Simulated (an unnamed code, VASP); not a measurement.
La: VASP beside the unnamed code

```xyz
4
Lattice="3.5996 0.0000 0.0000 -1.7998 3.1174 0.0000 0.0000 0.0000 11.5524" Properties=species:S:1:pos:R:3 pbc="T T T"
La   -1.7998    3.1174    0.0000
La    1.7998    3.1174    5.7762
La    0.0000    2.0782    8.6643
La    1.7998    1.0391    2.8881
```

Alike in both runs: task single point; functional LDA; k mesh 3 × 3 × 1; occupations fermi-dirac, width 0.1 eV; no spin polarisation.

|  | VASP | unnamed code |
| --- | --- | --- |
| version | VASP 6.6.1 | unnamed code |
| potentials or method | VASP PAW LDA potentials, release 64 (La), cutoff 520 eV | plane waves (420 eV) with PAW, scalar-relativistic |
| valence electrons in the cell | 44 | 44 |

|  | VASP | unnamed code | unnamed code less VASP |
| --- | --- | --- | --- |
| pressure (GPa) | -3.0 | -2.9 | +0.07 |
| traceless stress, the component that is largest in VASP (GPa) | 7.78 | 7.79 | +0.005 |

LDA's correlation is that of Perdew and Zunger in VASP and of Perdew and Wang (1992) in the unnamed code.

The k mesh is coarse, so the values compare programs but aren't converged. Neither program's run includes spin-orbit coupling.

Run times:

|  | VASP | unnamed code |
| --- | --- | --- |
| wall time | not given | 0.77 s |
| run on | 1 core | 2 threads |
| processor | Intel Xeon 6975P-C | Arm Neoverse V1 |
| launch command | `mpirun -np 1 vasp_std > vasp.out` | `dft run input.yaml --threads 2 --pin off --max-ram 5120MiB --backend cpu --events-out ev --progress --plain --runs-dir out` |

Each run was timed once on a host shared with other jobs, which can slow it. A time includes anything else that the run computed. The unnamed code was a development build. These times show the scale of the cost.
